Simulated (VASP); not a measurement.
# MnO (Fm-3m) in VASP: a series of runs, part 2 of 2

VASP 6.6.1. The steps go on from the part before.

## (3) Single point, r2SCAN+U, collinear spin, ferromagnetic start

The input, POSCAR:

```
MnO
1.0
    0.0000000000      2.2239077028      2.2239077028
    2.2239077028      0.0000000000      2.2239077028
    2.2239077028      2.2239077028      0.0000000000
Mn O
1 1
Direct
    0.0000000000      0.0000000000      0.0000000000
    0.5000000000      0.5000000000      0.5000000000
```

The input, INCAR.step1:

```
PREC = Accurate
ENCUT = 520
ISMEAR = -1
SIGMA = 0.05
LREAL = False
LASPH = True
NELM = 150
ISPIN = 2
MAGMOM = 4 0
LMAXMIX = 4
LDAU = True
LDAUTYPE = 2
LDAUL = 2 -1
LDAUU = 8 0
LDAUJ = 0 0
NBANDS = 20
GGA = PE
ALGO = Normal
EDIFF = 1E-4
LWAVE = True
LCHARG = False
```

The input, INCAR.step2:

```
PREC = Accurate
ENCUT = 520
EDIFF = 1E-6
ISMEAR = -1
SIGMA = 0.05
LREAL = False
LASPH = True
NELM = 150
ALGO = Normal
ISIF = 2
LWAVE = False
LCHARG = True
ISPIN = 2
MAGMOM = 4 0
LORBIT = 11
LMAXMIX = 4
LDAU = True
LDAUTYPE = 2
LDAUL = 2 -1
LDAUU = 8 0
LDAUJ = 0 0
LDAUPRINT = 1
METAGGA = R2SCAN
LMIXTAU = True
LELF = True
LVHAR = True
NBANDS = 20
ISTART = 1
```

The input, KPOINTS:

```
Automatic mesh
0
Gamma
  10 10 10
```

Potentials or basis: VASP PAW PBE potentials, release 64 (Mn_pv, O).

On the command line:

```sh
$ cat potpaw_PBE.64/Mn_pv/POTCAR potpaw_PBE.64/O/POTCAR > POTCAR
$ cp INCAR.step1 INCAR
$ mpirun -np 1 vasp_std > vasp.out
$ cp INCAR.step2 INCAR
$ mpirun -np 1 vasp_std > vasp.out
```

OUTCAR:

```text
PREC = Accurate
   ENCUT = 520
   EDIFF = 1E-6
   ISMEAR = -1
   LREAL = False
   LASPH = True
   NELM = 150
   ISIF = 2
   ISPIN = 2
   LORBIT = 11
   METAGGA = R2SCAN
   ISTART = 1

 ion  position               nearest neighbor table
   1  0.000  0.000  0.000-   2 2.22   2 2.22   2 2.22   2 2.22   2 2.22   2 2.22
   2  0.500  0.500  0.500-   1 2.22   1 2.22   1 2.22   1 2.22   1 2.22   1 2.22

  LATTYP: Found a face centered cubic cell.
 ALAT       =     4.4478154056

  Lattice vectors:

 A1 = (   0.0000000000,   2.2239077028,   2.2239077028)
 A2 = (   2.2239077028,   0.0000000000,   2.2239077028)
 A3 = (   2.2239077028,   2.2239077028,   0.0000000000)

Analysis of symmetry for initial positions (statically):
=====================================================================
 Subroutine PRICEL returns:
 Original cell was already a primitive cell.

 Routine SETGRP: Setting up the symmetry group for a
 face centered cubic supercell.

[... 230 lines left out ...]
      4     -13.5794      1.00000
      5       0.4047      1.00000
      6       0.4047      1.00000
[... 1097 lines left out ...]
     19      34.8539      0.00000
     20      36.4605      0.00000

 [... further k-points ...]

------------------------ aborting loop because EDIFF is reached ----------------------------------------

  FORCE on cell =-STRESS in cart. coord.  units (eV):
  Direction    XX          YY          ZZ          XY          YZ          ZX
  --------------------------------------------------------------------------------------
  -------------------------------------------------------------------------------------
  Total        0.7162658      0.7162658      0.7162658      0.0000000      0.0000000     -0.0000000
  in kB       52.1680377     52.1680377     52.1680377      0.0000000      0.0000000     -0.0000000
  external PRESSURE =      52.1680377 kB  Pullay stress =       0.0000000 kB

 VOLUME and BASIS-vectors are now :
 -----------------------------------------------------------------------------
  energy-cutoff  :      520.00
  volume of cell :       22.00
      direct lattice vectors                 reciprocal lattice vectors
     0.000000000  2.223907703  2.223907703    -0.224829474  0.224829474  0.224829474
     2.223907703  0.000000000  2.223907703     0.224829474 -0.224829474  0.224829474
     2.223907703  2.223907703  0.000000000     0.224829474  0.224829474 -0.224829474

 POSITION                                       TOTAL-FORCE (eV/Angst)
 -----------------------------------------------------------------------------------
      0.00000      0.00000      0.00000         0.000000      0.000000      0.000000
      2.22391      2.22391      2.22391         0.000000      0.000000      0.000000
 -----------------------------------------------------------------------------------
    total drift:                                0.000000     -0.000000     -0.000000

  FREE ENERGIE OF THE ION-ELECTRON SYSTEM (eV)
  ---------------------------------------------------
  free  energy   TOTEN  =       -23.0238014691 eV

  energy  without entropy=      -23.0238014678  energy(sigma->0) =      -23.02380147

 total charge

# of ion       s       p       d       tot
------------------------------------------
    1        0.210   6.176   4.963  11.350
    2        1.554   3.507   0.000   5.061
--------------------------------------------------
tot          1.765   9.683   4.963  16.411

 magnetization (x)

# of ion       s       p       d       tot
------------------------------------------
    1        0.029   0.025   4.699   4.753
    2        0.018   0.067   0.000   0.085
--------------------------------------------------
tot          0.047   0.092   4.699   4.838
```

OUTCAR.step1:

```text
PREC = Accurate
   ENCUT = 520
   ISMEAR = -1
   LREAL = False
   LASPH = True
[... 1349 lines left out ...]
      0.00000      0.00000      0.00000        -0.000000      0.000000     -0.000000
      2.22391      2.22391      2.22391         0.000000     -0.000000      0.000000
 -----------------------------------------------------------------------------------
    total drift:                                0.000000     -0.000000     -0.000000

  FREE ENERGIE OF THE ION-ELECTRON SYSTEM (eV)
  ---------------------------------------------------
  free  energy   TOTEN  =       -14.7368533604 eV

  energy  without entropy=      -14.7368529923  energy(sigma->0) =      -14.73685318
```

Wall time 68 s (1 thread of Intel Xeon Platinum 8488C (Sapphire Rapids), shared host); peak memory 0.17 GiB.

What came out:

```
Free energy                                           : -23.0238 eV
Pressure                                              : 5.2 GPa
Band gap on the k mesh                                : 1.56 eV (least direct gap 3.25 eV)
Net moment                                            : 5.00 μB per cell
Site moments                                          : Mn +4.75; O +0.09 μB
Valence electrons inside the program's atomic spheres : Mn 11.35; O 5.06
```

Levels at points of the mesh, in eV from the valence-band top:
Spin up:
| k point | band 10 | band 11 | band 12 | band 13 | band 14 | band 15 |
| --- | --- | --- | --- | --- | --- | --- |
| (0.00, 0.00, 0.00) | -1.93 | -1.93 | -1.93 | 1.56 | 16.23 | 17.13 |
| (0.50, 0.00, 0.00) | -3.18 | 0.00 | 0.00 | 5.65 | 10.02 | 14.16 |
| (0.50, 0.50, 0.00) | -4.40 | -3.02 | -3.02 | 7.05 | 10.34 | 11.08 |
Spin down:
| k point | band 5 | band 6 | band 7 | band 8 | band 9 | band 10 |
| --- | --- | --- | --- | --- | --- | --- |
| (0.00, 0.00, 0.00) | -1.68 | -1.68 | -1.68 | 3.23 | 6.82 | 6.82 |
| (0.50, 0.00, 0.00) | -5.56 | -2.60 | -2.60 | 6.86 | 7.75 | 8.55 |
| (0.50, 0.50, 0.00) | -4.85 | -2.71 | -2.71 | 4.30 | 8.05 | 8.45 |

Eigenvalues of the final occupation matrices:
```
    site  spin  trace               eigenvalues
site 1 d     1   4.85  0.96 0.96 0.96 0.99 0.99
site 1 d     2   0.14  0.01 0.01 0.01 0.05 0.05
```

Caveat: the cell stands under pressure; the PAW data sets were made with another functional, which shifts forces and pressure a little; a cell with one magnetic atom can't hold antiferromagnetic order, which such compounds often take.

## (4) Elastic constants, PBE, collinear spin, ferromagnetic start

The input, INCAR:

```
  ALGO = Normal
  EDIFF = 1E-8
  ENCUT = 600
  GGA = PE
  IBRION = 6
  ISIF = 3
  ISMEAR = -1
  ISPIN = 2
  LASPH = True
  LCHARG = False
  LMAXMIX = 4
  LORBIT = 11
  LREAL = False
  LWAVE = False
  MAGMOM = 4 0
  NBANDS = 20
  NELM = 150
  NFREE = 2
  NSW = 1
  POTIM = 0.015
  PREC = Accurate
  SIGMA = 0.05
```

The input, KPOINTS:

```
k-points
0
Gamma
  7 7 7
```

POSCAR is that of step 3.

On the command line:

```sh
$ cat potpaw_PBE.64/Mn_pv/POTCAR potpaw_PBE.64/O/POTCAR > POTCAR
$ mpirun -np 1 vasp_std > vasp.out
```

Wall time 12 min (1 thread of Intel Xeon Platinum 8488C (Sapphire Rapids), shared host); peak memory 0.29 GiB.

It converged, with:

```yaml
Net_moment: 4.72 μB per cell
Site_moments: Mn +4.30; O +0.19 μB
Valence_electrons_inside_the_program's_atomic_spheres: Mn 11.35; O 4.97
Elastic_constants_C11_C12_C44: 85, 125, 63 GPa
Voigt_bulk_modulus: 112 GPa
Highest_phonon_frequency_at_Γ_LO-TO_splitting_left_out: 288 cm⁻¹
```

Phonon frequencies in cm⁻¹ (negative: imaginary):
```
              q point        frequencies
(0.000, 0.000, 0.000)  0 0 0 288 288 288
```

Elastic tensor in Voigt notation (GPa, in the Cartesian axes of the cell as first typed):
```
 85 125 125   0   0   0
125  85 125   0   0   0
125 125  85   0   0   0
  0   0   0  63   0   0
  0   0   0   0  63   0
  0   0   0   0   0  63
```

Clamped-ion elastic tensor (GPa):
```
 85 125 125   0   0   0
125  85 125   0   0   0
125 125  85   0   0   0
  0   0   0  63   0   0
  0   0   0   0  63   0
  0   0   0   0   0  63
```

On the elastic constants: the cell is under a tension of 1.3 GPa (a pressure of −1.3 GPa), the mean of the first three numbers on the first "in kB" line of OUTCAR. That line isn't among those quoted here. With IBRION = 6, VASP's tables follow a convention in which the nine constants of the upper-left block (C11, C12, …, C33) lack the cell's pressure, while stability, moduli and sound speeds follow from the slopes of stress against strain, which include it. So 1.3 GPa was taken from those nine, and the others, such as C44, are unchanged. That makes C11 85 GPa in place of 86, and the Voigt bulk modulus 112 GPa in place of 113.

Caveat: the cell is under stress, which shifts elastic constants; the elastic tensor has a negative eigenvalue, so either the cell is unstable as it stands or the mesh is too thin; a cell with one magnetic atom can't hold antiferromagnetic order, which such compounds often take.

## (5) Summary

```tsv
task	level	U	k mesh	cutoff (eV)	ions in elastic constants	gap on the mesh (eV)	pressure (GPa)	moment (μB)
single point	r2SCAN+U	Mn d U = 6.0 eV	10 × 10 × 10	520	-	1.24	4.3	5.00
single point	r2SCAN+U	Mn d U = 8.0 eV	10 × 10 × 10	520	-	1.56	5.2	5.00
elastic constants	PBE	-	7 × 7 × 7	600	relaxed	-	-	4.72
```

Alike in all rows: potentials or basis VASP PAW PBE potentials, release 64 (Mn_pv, O); spin collinear, ferromagnetic start; cell as given; smearing fermi-dirac 0.05 eV.

Caveats: a cell with one magnetic atom can't hold antiferromagnetic order, which such compounds often take; the cell stands under pressure (at least some runs); the PAW data sets were made with another functional, which shifts forces and pressure a little (at least some runs); the cell is under stress, which shifts elastic constants (at least some runs); the elastic tensor has a negative eigenvalue, so either the cell is unstable as it stands or the mesh is too thin (at least some runs).

Total energies depend on the potentials used, so only differences within one code and one set of settings carry meaning.
